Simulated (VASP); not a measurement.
Crystal: SnTe.

```
Sn Te
1.0
     0.00000    3.15085    3.15085
     3.15085    0.00000    3.15085
     3.15085    3.15085    0.00000
Sn Te
1 1
Direct
  0.00000 0.00000 0.00000
  0.50000 0.50000 0.50000
```

- Program: VASP 6.6.1
- Task: relaxation of cell and atoms
- Functional: LDA
- Potentials or basis: VASP PAW LDA potentials, release 64 (Sn_d, Te)
- Cutoff: 500 eV
- k mesh: 8 × 8 × 8
- Occupations: gaussian, width 0.02 eV
- Spin: no spin polarisation

At the start: pressure -1.5 GPa; volume 31.28 Å³/atom.

Problem. How do energy, volume and symmetry change on relaxing?

Solution. Over 3 steps the energy falls by 4.3 meV/atom and the volume is 30.36 Å³/atom (-3.0 %); space group Fm-3m (No. 225, to 0.1 Å) before and after.

Step by step:
```
step  energy change (eV)  largest force (eV/Å)  pressure (GPa)  volume (Å³)
   1              0.0000                0.0000           -1.45        62.56
   2             -0.0073                0.0000            0.60        60.03
   3             -0.0085                0.0000            0.00        60.72
```

Final structure:
```xyz
2
Lattice="0.0000 3.1195 3.1195 3.1195 0.0000 3.1195 3.1195 3.1195 0.0000" Properties=species:S:1:pos:R:3 pbc="T T T"
Sn    0.0000    0.0000    0.0000
Te    3.1195    3.1195    3.1195
```

Cost: the LDA cell relaxation behind this (2 atoms in its input) took 26 s on one MPI rank of Intel Xeon 8481C. Launch command: `mpirun -np 1 vasp_std > vasp.out`. The host was shared with other jobs.
